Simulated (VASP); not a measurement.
## ZrWSe3: single point with PBE

ZrWSe3:

```
CELL_PARAMETERS angstrom
0.00000 4.97375 4.97375
4.97375 0.00000 4.97375
4.97375 4.97375 0.00000
ATOMIC_POSITIONS crystal
Zr 0.25000 0.25000 0.25000
Zr 0.00000 0.00000 0.00000
W 0.75000 0.75000 0.75000
W 0.50000 0.50000 0.50000
Se 0.99418 0.50582 0.50582
Se 0.50582 0.99418 0.99418
Se 0.50582 0.99418 0.50582
Se 0.99418 0.50582 0.99418
Se 0.50582 0.50582 0.99418
Se 0.99418 0.99418 0.50582
```

The cell was generated, and may not be a known phase.

| Item | Value |
| --- | --- |
| Program | VASP 6.6.1 |
| Task | single point |
| Functional | PBE |
| Potentials or basis | VASP PAW PBE potentials, release 64 (Zr_sv, W_sv, Se) |
| Cutoff | 500 eV |
| k mesh | 2 × 2 × 2 |
| Occupations | gaussian, width 0.15 eV |
| Spin | no spin polarisation |

* Pressure: 0.0 GPa
* Largest force: 0.034 eV/Å
* Band gap on the k mesh: zero (bands 44 and 45 overlap by 0.32 eV)

Forces in eV/Å, atoms in the order of the input:
```
Zr   0.000  0.000  0.000
Zr   0.000  0.000  0.000
W    0.000  0.000  0.000
W    0.000  0.000  0.000
Se   0.034  0.000  0.000
Se  -0.034  0.000  0.000
Se   0.000  0.034  0.000
Se   0.000 -0.034  0.000
Se   0.000  0.000  0.034
Se   0.000  0.000 -0.034
```

Levels at points of the mesh, in eV from the Fermi level:
| k point | band 43 | band 44 | band 45 | band 46 | band 47 | band 48 | band 49 | band 50 |
| --- | --- | --- | --- | --- | --- | --- | --- | --- |
| (0.00, 0.00, 0.00) | -0.41 | -0.05 | -0.05 | -0.05 | 0.00 | 0.09 | 0.09 | 0.09 |
| (0.50, 0.00, 0.00) | -0.22 | -0.07 | 0.00 | 0.00 | 0.21 | 0.70 | 0.70 | 0.80 |
| (0.50, 0.50, 0.00) | -0.01 | 0.27 | 0.29 | 0.54 | 0.54 | 0.97 | 1.02 | 1.28 |

Run time: 110 s on 1 thread of Intel Xeon 8481C, with other jobs on the host, peak memory 0.4 GiB.

Caveat: the k points lie up to 0.55 Å⁻¹ apart; spin-orbit coupling is left out, which moves the levels of the heavy elements.
